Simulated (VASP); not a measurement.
# WS2 (R3m) in VASP: further runs

The runs below take WS2 through single point, with PBEsol+D3(BJ).

All numbers are computed with VASP 6.6.1; they aren't measurements. Logs are shortened: lines on timing, memory, paths and dates and some standing lists are left out, and cuts for length are marked.

## Step 1: The cell of the first run

Symmetry: R3m, No. 160, trigonal system. Conventional cell: a = 3.361 Å, b = 3.361 Å, c = 15.102 Å, α = 90.00°, β = 90.00°, γ = 120.00°. Within 3.1 Å of W (site symmetry 3m) lie 6 S at 2.36 to 2.37 Å. S (site symmetry 3m) has 3 W at 2.36 Å and 4 S at 2.70 to 3.03 Å within 3.1 Å. S (site symmetry 3m) has 3 W at 2.37 Å and 4 S at 2.70 to 3.03 Å within 3.1 Å.

## Step 2: Single point, PBEsol+D3(BJ)

INCAR

```
SYSTEM = WS2
ALGO = Normal
EDIFF = 1E-6
ENCUT = 520
GGA = PS
ISIF = 2
ISMEAR = 0
IVDW = 12
LASPH = .TRUE.
LCHARG = .FALSE.
LREAL = .FALSE.
LWAVE = .FALSE.
NBANDS = 20
NELM = 100
PREC = Accurate
SIGMA = 0.05
```

KPOINTS

```
k-points
0
G
  12 12 12
  0 0 0
```

POSCAR

```
WS2
1.0
    1.6806715445      0.9703361686      5.0339591125
   -1.6806715445      0.9703361686      5.0339591125
    0.0000000000     -1.9406723373      5.0339591125
W S
1 2
Direct
    0.9993606434      0.9993606434      0.9993606434
    0.7554860797      0.7554860797      0.7554860797
    0.5764532769      0.5764532769      0.5764532769
```

Potentials or basis: VASP PAW PBE potentials, release 64 (W_sv, S).

The run is started by

```console
> cat potpaw_PBE.64/W_sv/POTCAR potpaw_PBE.64/S/POTCAR > POTCAR
> mpirun -np 1 vasp_std > vasp.out
```

OUTCAR:

```text
SYSTEM = WS2
   EDIFF = 1E-6
   ENCUT = 520
   GGA = PS
   ISIF = 2
   ISMEAR = 0
   IVDW = 12
   LASPH = .TRUE.
   LREAL = .FALSE.
   NELM = 100
   PREC = Accurate
 IVDW          = 12

 ion  position               nearest neighbor table
   1  0.999  0.999  0.999-   2 2.36   2 2.36   2 2.36   3 2.37   3 2.37   3 2.37
   2  0.755  0.755  0.755-   1 2.36   1 2.36   1 2.36   3 2.70
   3  0.576  0.576  0.576-   1 2.37   1 2.37   1 2.37   2 2.70

  LATTYP: Found a trigonal (rhomboedric) cell.
 ALAT       =     5.3950860481
 COS(alpha) =     0.8059118867

  Lattice vectors:

 A1 = (   1.6806715445,   0.9703361686,   5.0339591125)
 A2 = (  -1.6806715445,   0.9703361686,   5.0339591125)
 A3 = (   0.0000000000,  -1.9406723373,   5.0339591125)

Analysis of symmetry for initial positions (statically):
=====================================================================
 Subroutine PRICEL returns:
 Original cell was already a primitive cell.

 Routine SETGRP: Setting up the symmetry group for a
 trigonal (rhombohedral) supercell.

 Subroutine GETGRP returns: Found  6 space group operations
 (whereof  6 operations were pure point group operations)
 out of a pool of 12 trial point group operations.

The static configuration has the point symmetry C_3v.

Analysis of symmetry for dynamics (positions and initial velocities):
=====================================================================
 Subroutine PRICEL returns:
 Original cell was already a primitive cell.

 Routine SETGRP: Setting up the symmetry group for a
 trigonal (rhombohedral) supercell.

 Subroutine GETGRP returns: Found  6 space group operations
 (whereof  6 operations were pure point group operations)
 out of a pool of 12 trial point group operations.

The dynamic configuration has the point symmetry C_3v.

 Subroutine INISYM returns: Found  6 space group operations
 (whereof  6 operations are pure point group operations),
 and found     1 'primitive' translations

----------------------------------------------------------------------------------------

                                     Primitive cell

  volume of cell :      49.2568

  direct lattice vectors                    reciprocal lattice vectors
     1.680671545  0.970336169  5.033959112     0.297500128  0.171761779  0.066216933
    -1.680671545  0.970336169  5.033959112    -0.297500128  0.171761779  0.066216933
     0.000000000 -1.940672337  5.033959112     0.000000000 -0.343523558  0.066216933

  length of vectors
     5.395086048  5.395086048  5.395086048     0.349847277  0.349847277  0.349847277

  position of ions in fractional coordinates (direct lattice)
     0.999360643  0.999360643  0.999360643
     0.755486080  0.755486080  0.755486080
     0.576453277  0.576453277  0.576453277

  ion indices of the primitive-cell ions
   primitive index   ion index
                 1           1
                 2           2
                 3           3

----------------------------------------------------------------------------------------

 KPOINTS: k-points

Automatic generation of k-mesh.
 Grid dimensions read from file:
 generate k-points for:   12   12   12

 Generating k-lattice:

  Cartesian coordinates                     Fractional coordinates (reciprocal lattice)
     0.024791677  0.014313482  0.005518078     0.083333333  0.000000000  0.000000000
    -0.024791677  0.014313482  0.005518078     0.000000000  0.083333333  0.000000000
     0.000000000 -0.028626963  0.005518078     0.000000000  0.000000000  0.083333333

  Length of vectors
     0.029153940  0.029153940  0.029153940

  Shift w.r.t. Gamma in fractional coordinates (k-lattice)
     0.000000000  0.000000000  0.000000000

 Subroutine IBZKPT returns following result:
 ===========================================

 Found    189 irreducible k-points:

 Following reciprocal coordinates:
            Coordinates               Weight
  0.000000  0.000000  0.000000      1.000000
  0.083333 -0.000000  0.000000      6.000000
  0.166667 -0.000000  0.000000      6.000000
  0.250000 -0.000000 -0.000000      6.000000
  0.333333 -0.000000  0.000000      6.000000
  0.416667  0.000000 -0.000000      6.000000
[... 16 lines left out ...]
  0.500000  0.166667  0.000000     12.000000
 -0.416667  0.166667  0.000000     12.000000
 [... further k-points ...]
   k-points           NKPTS =    189   k-points in BZ     NKDIM =    189   number of bands    NBANDS=     20
   number of dos      NEDOS =    301   number of ions     NIONS =      3
   total plane-waves  NPLWV =  64000
   dimension x,y,z NGX =    40 NGY =   40 NGZ =   40
   dimension x,y,z NGXF=    80 NGYF=   80 NGZF=   80
   ions per type =               1   2
   NGX,Y,Z   is equivalent  to a cutoff of  12.33, 12.33, 12.33 a.u.
   NGXF,Y,Z  is equivalent  to a cutoff of  24.65, 24.65, 24.65 a.u.
 SYSTEM =  WS2
   PREC   = accura    normal or accurate (medium, high low for compatibility)
   ISTART =      0    job   : 0-new  1-cont  2-samecut
   ICHARG =      2    charge: 1-file 2-atom 10-const
   ISPIN  =      1    spin polarized calculation?
   LNONCOLLINEAR =      F non collinear calculations
   LSORBIT =      F    spin-orbit coupling
   LASPH  =      T    aspherical Exc in radial PAW
   ENCUT  =  520.0 eV  38.22 Ry    6.18 a.u.  10.03 10.03 10.03*2*pi/ulx,y,z
   NELM   =    100;   NELMIN=  2; NELMDL= -5     # of ELM steps
   EDIFF  = 0.1E-05   stopping-criterion for ELM
   LREAL  =      F    real-space projection
   EDIFFG = 0.1E-04   stopping-criterion for IOM
   NSW    =      0    number of steps for IOM
   IBRION =     -1    ionic relax: 0-MD 1-quasi-New 2-CG
   NFREE  =      0    steps in history (QN), initial steepest desc. (CG)
   ISIF   =      2    stress and relaxation
   ISYM   =      2    0-nonsym 1-usesym 2-fastsym
   POTIM  = 0.5000    time-step for ionic-motion
   TEBEG  =    0.0;   TEEND  =   0.0 temperature during run
   PSTRESS=    0.0 pullay stress
   NELECT =      26.0000    total number of electrons
   NUPDOWN=      -1.0000    fix difference up-down
   EMIN   =  10.00;   EMAX   =-10.00  energy-range for DOS
   EFERMI =   0.00;   METHOD = LEGACY
   ISMEAR =     0;   SIGMA  =   0.05  broadening in eV -4-tet -1-fermi 0-gaus
   EFERMI_NEDOS =   21; number of points for ismear=-14 and -15
   IALGO  =     38    algorithm
[... 13 lines left out ...]
 non-spin polarized calculation
 Gauss-broadening in eV      SIGMA  =   0.05
  energy-cutoff  :      520.00
  volume of cell :       49.26
 maximum number of plane-waves:      1341
   NGX = 21   NGY = 21   NGZ = 21

 number of electron      26.0000000 magnetization

 Free energy of the ion-electron system (eV)
  ---------------------------------------------------
  ext. energy  EPLUGINS =         0.00000000
  ---------------------------------------------------
  free energy    TOTEN  =       -24.25682070 eV

  energy without entropy =      -24.25522326  energy(sigma->0) =      -24.25602198

 E-fermi :   8.8066     XC(G=0): -11.6279

 val. band max:        8.8016654144   @ k =   0.5000   0.4167   0.4167
 cond. band min:       8.8093250041   @ k =  -0.3333   0.3333   0.0833
 fundamental gap:      0.0076595897
 Fermi energy:         8.8065574879

 k-point     1 :       0.0000    0.0000    0.0000
  band No.  band energies     occupation
      1     -66.0734      2.00000
      2     -30.3355      2.00000
      3     -30.3355      2.00000
      4     -30.2505      2.00000
      5      -7.7111      2.00000
      6      -4.0545      2.00000
[... 12 lines left out ...]
     19      15.1492      0.00000
     20      17.6433      0.00000

 k-point     2 :       0.0833   -0.0000    0.0000
  band No.  band energies     occupation
      1     -66.0728      2.00000
      2     -30.3503      2.00000
      3     -30.3389      2.00000
      4     -30.2479      2.00000
      5      -7.6077      2.00000
      6      -4.0760      2.00000
[... 12 lines left out ...]
     19      15.5309      0.00000
     20      17.4671      0.00000

 k-point     3 :       0.1667   -0.0000    0.0000
  band No.  band energies     occupation
      1     -66.0713      2.00000
      2     -30.3904      2.00000
      3     -30.3481      2.00000
      4     -30.2408      2.00000
      5      -7.3137      2.00000
      6      -4.1311      2.00000
[... 12 lines left out ...]
     19      16.0565      0.00000
     20      17.2956      0.00000

 k-point     4 :       0.2500   -0.0000   -0.0000
  band No.  band energies     occupation
      1     -66.0693      2.00000
      2     -30.4447      2.00000
      3     -30.3607      2.00000
      4     -30.2312      2.00000
      5      -6.8788      2.00000
      6      -4.2015      2.00000
[... 12 lines left out ...]
     19      15.6076      0.00000
     20      17.2218      0.00000

 k-point     5 :       0.3333   -0.0000    0.0000
  band No.  band energies     occupation
      1     -66.0672      2.00000
      2     -30.4984      2.00000
      3     -30.3733      2.00000
      4     -30.2215      2.00000
      5      -6.3910      2.00000
      6      -4.2727      2.00000
[... 12 lines left out ...]
     19      16.2062      0.00000
     20      16.5792      0.00000

 k-point     6 :       0.4167    0.0000   -0.0000
  band No.  band energies     occupation
      1     -66.0657      2.00000
      2     -30.5374      2.00000
      3     -30.3825      2.00000
      4     -30.2144      2.00000
      5      -5.9828      2.00000
      6      -4.3344      2.00000
[... 12 lines left out ...]
     19      15.4066      0.00000
     20      16.9629      0.00000

 k-point     7 :       0.5000   -0.0000   -0.0000
  band No.  band energies     occupation
      1     -66.0651      2.00000
      2     -30.5516      2.00000
      3     -30.3858      2.00000
      4     -30.2118      2.00000
      5      -5.8170      2.00000
      6      -4.3626      2.00000
[... 12 lines left out ...]
     19      15.0409      0.00000
     20      17.0346      0.00000
[... 277 lines left out ...]
 k-point    20 :       0.2500    0.1667   -0.0000
  band No.  band energies     occupation
      1     -66.0700      2.00000
      2     -30.4223      2.00000
      3     -30.3587      2.00000
      4     -30.2348      2.00000
      5      -6.9844      2.00000
      6      -4.3307      2.00000
[... 12 lines left out ...]
     19      16.0488      0.00000
     20      17.1589      0.00000

 k-point    21 :       0.3333    0.1667   -0.0000
  band No.  band energies     occupation
      1     -66.0682      2.00000
      2     -30.4618      2.00000
      3     -30.3771      2.00000
      4     -30.2264      2.00000
      5      -6.5733      2.00000
      6      -4.3910      2.00000
[... 12 lines left out ...]
     19      16.0071      0.00000
     20      17.0421      0.00000

 k-point    22 :       0.4167    0.1667   -0.0000
  band No.  band energies     occupation
      1     -66.0665      2.00000
      2     -30.4990      2.00000
      3     -30.3973      2.00000
      4     -30.2180      2.00000
      5      -6.1282      2.00000
      6      -4.4246      2.00000
[... 12 lines left out ...]
     19      16.4974      0.00000
     20      17.3822      0.00000

 k-point    23 :       0.5000    0.1667    0.0000
  band No.  band energies     occupation
      1     -66.0652      2.00000
      2     -30.5253      2.00000
      3     -30.4128      2.00000
      4     -30.2118      2.00000
      5      -5.7782      2.00000
      6      -4.4293      2.00000
[... 12 lines left out ...]
     19      16.1642      0.00000
     20      17.5989      0.00000

 k-point    24 :      -0.4167    0.1667    0.0000
  band No.  band energies     occupation
      1     -66.0647      2.00000
      2     -30.5348      2.00000
      3     -30.4185      2.00000
      4     -30.2095      2.00000
      5      -5.6677      2.00000
      6      -4.3920      2.00000
[... 12 lines left out ...]
     19      16.0039      0.00000
     20      17.6628      0.00000

 [... further k-points ...]

------------------------ aborting loop because EDIFF is reached ----------------------------------------

 Edisp (eV)   -1.25892

 E8    (eV) :    -0.8180

  FORCE on cell =-STRESS in cart. coord.  units (eV):
  Direction    XX          YY          ZZ          XY          YZ          ZX
  --------------------------------------------------------------------------------------
  -------------------------------------------------------------------------------------
  Total      -2.87881    -2.87881     8.95669    -0.00000    -0.00000     0.00000
  in kB     -93.63919   -93.63919   291.33463    -0.00000    -0.00000     0.00000
  external pressure =       34.69 kB  Pullay stress =        0.00 kB

 VOLUME and BASIS-vectors are now :
 -----------------------------------------------------------------------------
  energy-cutoff  :      520.00
  volume of cell :       49.26
      direct lattice vectors                 reciprocal lattice vectors
     1.680671545  0.970336169  5.033959112     0.297500128  0.171761779  0.066216933
    -1.680671545  0.970336169  5.033959112    -0.297500128  0.171761779  0.066216933
     0.000000000 -1.940672337  5.033959112     0.000000000 -0.343523558  0.066216933

 POSITION                                       TOTAL-FORCE (eV/Angst)
 -----------------------------------------------------------------------------------
      0.00000     -0.00000     15.09222         0.000000     -0.000000      0.144362
      0.00000     -0.00000     11.40926         0.000000     -0.000000      2.224436
      0.00000     -0.00000      8.70553         0.000000      0.000000     -2.368799
 -----------------------------------------------------------------------------------
    total drift:                               -0.000000      0.000000     -0.000061

  FREE ENERGIE OF THE ION-ELECTRON SYSTEM (eV)
  ---------------------------------------------------
  free  energy   TOTEN  =       -25.5157441927 eV

  energy  without entropy=      -25.5141467505  energy(sigma->0) =      -25.51494547
```

It took 2.7 min on 1 thread of AMD EPYC 9R45 (Zen 5), shared host; peak memory 0.33 GiB.

Results:

```
Free energy                : -25.5157 eV
Pressure                   : 3.5 GPa
Largest force              : 2.369 eV/Å
Band gap on the k mesh     : zero (bands 13 and 14 overlap by 1.10 eV)
Dispersion energy per atom : -0.420 eV
```

Forces in eV/Å, atoms in the order of the input:
```
W    0.000  0.000  0.144
S    0.000  0.000  2.224
S    0.000  0.000 -2.369
```

Stress tensor (GPa, compression positive):
```
-9.36  0.00  0.00
 0.00 -9.36  0.00
 0.00  0.00 29.13
```

Caveat: the stress differs along the axes, from -9 to 29 GPa; the PAW data sets were made with another functional, which shifts forces and pressure a little; spin-orbit coupling is left out, which moves the levels of the heavy elements.

## Step 3: Single point, PBEsol+D3(BJ)

INCAR

```
PREC = Accurate
ENCUT = 520
EDIFF = 1E-7
ISMEAR = 0
SIGMA = 0.05
LREAL = False
LASPH = True
NELM = 60
ALGO = Normal
ISIF = 2
LWAVE = False
LCHARG = True
GGA = PS
IVDW = 12
LELF = True
LVHAR = True
NBANDS = 20
```

KPOINTS

```
Automatic mesh
0
Gamma
  12 12 12
```

POSCAR

```
WS2
1.0
    1.4295468470      0.8253492569      6.9579065886
   -1.4295468470      0.8253492569      6.9579065886
    0.0000000000     -1.6506985139      6.9579065886
W S
1 2
Direct
    0.9993606434      0.9993606434      0.9993606434
    0.7554860797      0.7554860797      0.7554860797
    0.5764532769      0.5764532769      0.5764532769
```

Potentials or basis: VASP PAW PBE potentials, release 64 (W_sv, S).

The run is started by

```console
> cat potpaw_PBE.64/W_sv/POTCAR potpaw_PBE.64/S/POTCAR > POTCAR
> mpirun -np 1 vasp_std > vasp.out
```

Wall time 11 min (1 thread of AMD EPYC 9R45 (Zen 5), shared host); peak memory 0.47 GiB.

Results (log left out):

- Free energy: -24.8724 eV
- Pressure: -0.1 GPa
- Largest force: 2.942 eV/Å
- Band gap on the k mesh: zero (bands 13 and 14 overlap by 0.27 eV)
- Dispersion energy per atom: -0.414 eV

Forces on the atoms (eV/Å):
```
W    0.000  0.000 -0.011
S    0.000  0.000 -2.932
S    0.000  0.000  2.942
```

Stress tensor (GPa, compression positive):
```
 19.91   0.00   0.00
  0.00  19.91   0.00
  0.00   0.00 -40.16
```

Levels at points of the mesh, in eV from the Fermi level:
| k point | band 9 | band 10 | band 11 | band 12 | band 13 | band 14 | band 15 | band 16 | band 17 | band 18 |
| --- | --- | --- | --- | --- | --- | --- | --- | --- | --- | --- |
| (0.00, 0.00, 0.00) | -3.21 | -1.69 | -1.69 | 0.11 | 0.11 | 2.98 | 2.98 | 3.41 | 3.41 | 5.70 |
| (0.50, 0.00, 0.00) | -5.32 | -3.64 | -2.39 | -2.08 | -0.20 | 1.79 | 3.18 | 3.71 | 4.48 | 5.73 |
| (0.50, 0.50, 0.00) | -5.15 | -4.07 | -2.35 | -1.74 | -0.36 | 2.11 | 2.76 | 3.97 | 4.47 | 6.04 |
| (0.50, 0.50, 0.50) | -2.13 | -1.70 | -1.70 | 0.13 | 0.13 | 2.90 | 2.90 | 3.47 | 3.47 | 7.09 |

Caveat: the stress differs along the axes, from -40 to 20 GPa; the PAW data sets were made with another functional, which shifts forces and pressure a little; spin-orbit coupling is left out, which moves the levels of the heavy elements.

## Step 4: Single point, PBEsol+D3(BJ)

INCAR

```
SYSTEM = WS2
PREC = Accurate
ENCUT = 520
EDIFF = 1E-6
ISMEAR = 0
SIGMA = 0.05
LREAL = .False.
LASPH = .True.
NELM = 60
ALGO = Normal
ISIF = 2
LWAVE = .False.
LCHARG = .False.
GGA = PS
IVDW = 12
NBANDS = 20
```

KPOINTS

```
Automatic mesh
0
Gamma
  12 12 12
  0 0 0
```

POSCAR

```
WS2
1.0
    1.4682018289      0.8476667211      6.5963525115
   -1.4682018289      0.8476667211      6.5963525115
    0.0000000000     -1.6953334423      6.5963525115
W S
1 2
Direct
    0.9993606434      0.9993606434      0.9993606434
    0.7554860797      0.7554860797      0.7554860797
    0.5764532769      0.5764532769      0.5764532769
```

The run is started by

```console
> cat potpaw_PBE.64/W_sv/POTCAR potpaw_PBE.64/S/POTCAR > POTCAR
> mpirun -np 1 vasp_std > vasp.out
```

Run time: 8.3 min. Hardware: 1 thread of AMD EPYC 9R45 (Zen 5), shared host; peak memory 0.43 GiB.

Results (log left out):

| Property | Result |
| --- | --- |
| Free energy | -25.7167 eV |
| Pressure | -1.0 GPa |
| Largest force | 2.196 eV/Å |
| Band gap on the k mesh | 0.78 eV (least direct gap 1.33 eV) |
| Dispersion energy per atom | -0.415 eV |

Forces in eV/Å, atoms in the order of the input:
```
W    0.000  0.000 -0.009
S    0.000  0.000 -2.188
S    0.000  0.000  2.196
```

Stress tensor (GPa, compression positive):
```
 12.88   0.00   0.00
  0.00  12.88   0.00
  0.00   0.00 -28.86
```

Levels at points of the mesh, in eV from the valence-band top:
```tsv
k point	band 10	band 11	band 12	band 13	band 14	band 15	band 16	band 17
(0.00, 0.00, 0.00)	-1.58	-1.58	-0.07	-0.07	3.39	3.39	3.65	3.65
(0.50, 0.00, 0.00)	-2.72	-2.41	-1.37	-0.03	2.70	4.17	4.37	4.44
(0.50, 0.50, 0.00)	-3.29	-2.34	-1.03	-0.25	3.05	3.72	4.42	4.78
(0.50, 0.50, 0.50)	-1.59	-0.71	-0.04	-0.04	3.28	3.28	3.74	3.74
```

Caveat: the stress differs along the axes, from -29 to 13 GPa; the PAW data sets were made with another functional, which shifts forces and pressure a little; spin-orbit coupling is left out, which moves the levels of the heavy elements.

## Step 5: Overview

| cell | gap on the mesh (eV) | pressure (GPa) | largest force (eV/Å) |
| --- | --- | --- | --- |
| a = 5.395 Å, angles 36.3°, 3 atoms | none | 3.5 | 2.37 |
| a = 7.151 Å, angles 23.1°, 3 atoms | none | -0.1 | 2.94 |
| a = 6.811 Å, angles 24.9°, 3 atoms | 0.78 | -1.0 | 2.20 |

Alike in all rows: task single point; level PBEsol+D3(BJ); potentials or basis VASP PAW PBE potentials, release 64 (W_sv, S); no spin polarisation; k mesh 12 × 12 × 12; cutoff (eV) 520; smearing gaussian 0.05 eV.

Caveats: the PAW data sets were made with another functional, which shifts forces and pressure a little; spin-orbit coupling is left out, which moves the levels of the heavy elements; the stress differs along the axes, from -9 to 29 GPa (at least some runs); the stress differs along the axes, from -40 to 20 GPa (at least some runs); the stress differs along the axes, from -29 to 13 GPa (at least some runs).

Total energies depend on the potentials used, so only differences within one code and one set of settings carry meaning.

The gap in the log of VASP goes by the Fermi energy; the results here count the filled bands.